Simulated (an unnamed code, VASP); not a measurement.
# Two plane-wave programs on P

INCAR

```
SYSTEM = P
PREC = Accurate ; ENCUT = 500
EDIFF = 1E-6 ; ISMEAR = 0
SIGMA = 0.1 ; LREAL = .False.
LASPH = .True. ; NELM = 120
ALGO = Normal ; ISIF = 2
LWAVE = .False. ; LCHARG = .True.
GGA = PS ; LELF = .True.
LVHAR = .True. ; NBANDS = 8
GGA_COMPAT = .False.
```

Contents of KPOINTS:

```
regular mesh
0
Gamma
  6 6 6
  0 0 0
```

File POSCAR:

```
P
1.0
    1.8088002694      1.0443113225      2.3357564962
   -1.8088002694      1.0443113225      2.3357564962
    0.0000000000     -2.0886226449      2.3357564962
P
1
Direct
    0.0000000000      0.0000000000      0.0000000000
```

Input for the unnamed code:

```yaml
crystal:
  lattice:
    - [1.8088002694, 1.0443113225, 2.3357564962]
    - [-1.8088002694, 1.0443113225, 2.3357564962]
    - [0.0, -2.0886226449, 2.3357564962]
  atoms:
    - { symbol: P, position: [0.0, 0.0, 0.0] }
basis:
  ecutwfc: 420
kpoints:
  mp_grid: { grid: [6, 6, 6] }
hamiltonian:
  xc: pbesol
scf:
  occupations: { method: gaussian, width: 0.1 }
  lower_state_search: "off"
output:
  forces: true
  stress: true
  eigenvalues: true
```

Alike in both runs: task single point; functional PBEsol; k mesh 6 × 6 × 6; occupations gaussian, width 0.1 eV; no spin polarisation.

|  | VASP | unnamed code |
| --- | --- | --- |
| version | VASP 6.6.1 | unnamed code |
| potentials or method | VASP PAW PBE potentials, release 64 (P), cutoff 500 eV | scalar-relativistic, plane waves, PAW |
| valence electrons in the cell | 5 | 5 |

```tsv
	VASP	unnamed code	unnamed code less VASP
gap on the k mesh at the Fermi level (eV)	none	none	-
pressure (GPa)	-18.6	-18.6	0.00
traceless stress, the component that is largest in VASP (GPa)	-7.97	-7.98	-0.010
```

VASP's potentials were made for PBE, not for PBEsol. A gap of «none» marks a metal or a gap that the smearing closes. With one functional, cell and mesh, what is left measures potentials, basis and numerics.

The k mesh is coarse, so the values compare programs but aren't converged.
